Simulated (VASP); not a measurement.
Here is a VASP 6.6.1 calculation.

File INCAR:

```
SYSTEM = SiGe
  PREC = Accurate
  ENCUT = 520
  EDIFF = 1E-7
  ISMEAR = -1
  SIGMA = 0.02
  LREAL = .FALSE.
  LASPH = .TRUE.
  NELM = 100
  ALGO = Normal
  ISIF = 2
  LWAVE = .FALSE.
  LCHARG = .TRUE.
  GGA = PE
  LELF = .TRUE.
  LVHAR = .TRUE.
  NBANDS = 26
```

File KPOINTS:

```
regular mesh
0
G
  6 6 4
  0 0 0
```

POSCAR

```
SiGe
1.0
    4.1812584869      0.0000000000      0.0000000000
   -2.0906292435      3.6210760695      0.0000000000
    0.0000000000      0.0000000000      5.5207042643
Ge Si
2 2
Direct
    0.3333333333      0.6666666667      0.2500000000
    0.6666666667      0.3333333333      0.7500000000
    0.6666666667      0.3333333333      0.2500000000
    0.3333333333      0.6666666667      0.7500000000
```

Potentials or basis: VASP PAW PBE potentials, release 64 (Ge_d, Si).

Launch:

```sh
$ cat potpaw_PBE.64/Ge_d/POTCAR potpaw_PBE.64/Si/POTCAR > POTCAR
$ mpirun -np 1 vasp_std > vasp.out
```

Problem. Predict the pressure.

Solution. 1.9 GPa.

Problem. Predict the band gap on the k mesh.

Solution. Zero (bands 18 and 19 overlap by 2.26 eV).

Stress tensor (GPa, compression positive):
```
2.32 0.00 0.00
0.00 2.32 0.00
0.00 0.00 0.97
```

Cost: the PBE single point behind this (4 atoms in its input) needed 32 s of wall time on one MPI rank of Intel Xeon Platinum 8259CL (Skylake/Cascade Lake). The host was shared, so the time is rough.
